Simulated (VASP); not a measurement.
A run of VASP 6.6.1 is set up as follows.

File INCAR:

```
ALGO     = Normal         # electronic algorithm
EDIFF    = 1E-6           # SCF threshold, eV
ENCUT    = 520            # plane-wave cutoff, eV
ISIF     = 2              # what is computed and relaxed
ISMEAR   = -1             # smearing method
LASPH    = True           # aspherical terms in the spheres
LCHARG   = True           # write CHGCAR
LELF     = True           # ELF
LREAL    = False          # projectors in reciprocal space
LVHAR    = True         
LWAVE    = False          # write WAVECAR
NBANDS   = 14             # bands
NELM     = 100            # most SCF steps
PREC     = Accurate       # precision mode
SIGMA    = 0.1            # smearing width, eV
```

File KPOINTS:

```
k-points
0
Gamma
  7 7 4
```

POSCAR

```
AlAg
1.0
    2.9263865500      0.0000000000      0.0000000000
   -1.4631932800      2.5343251000      0.0000000000
    0.0000000000      0.0000000000      4.4276044300
Al Ag
1 1
Direct
   -0.0068481447     -0.0262361215      0.5069684570
    0.6730144213      0.2826337437      0.0067272928
```

Potentials or basis: VASP PAW LDA potentials, release 64 (Al, Ag).

Launch:

```bash
$ cat potpaw_LDA.64/Al/POTCAR potpaw_LDA.64/Ag/POTCAR > POTCAR
$ mpirun -np 1 vasp_std > vasp.out
```

Problem. Predict the largest force.

Solution. 0.124 eV/Å.

Problem. Predict the band gap on the k mesh.

Solution. Zero (band 7 reaches 9.41 eV, above the bottom of band 8 at 8.20 eV).

Problem. Predict the pressure.

Solution. -4.5 GPa.

Stress tensor (GPa, compression positive):
```
-3.16 -0.03  0.00
-0.03 -3.19  0.00
 0.00  0.00 -7.21
```

Run time: the LDA single point behind this (2 atoms in its input) took 64 s (wall time) on one MPI rank of Intel Xeon 8259CL. The host was shared, so the time is rough.
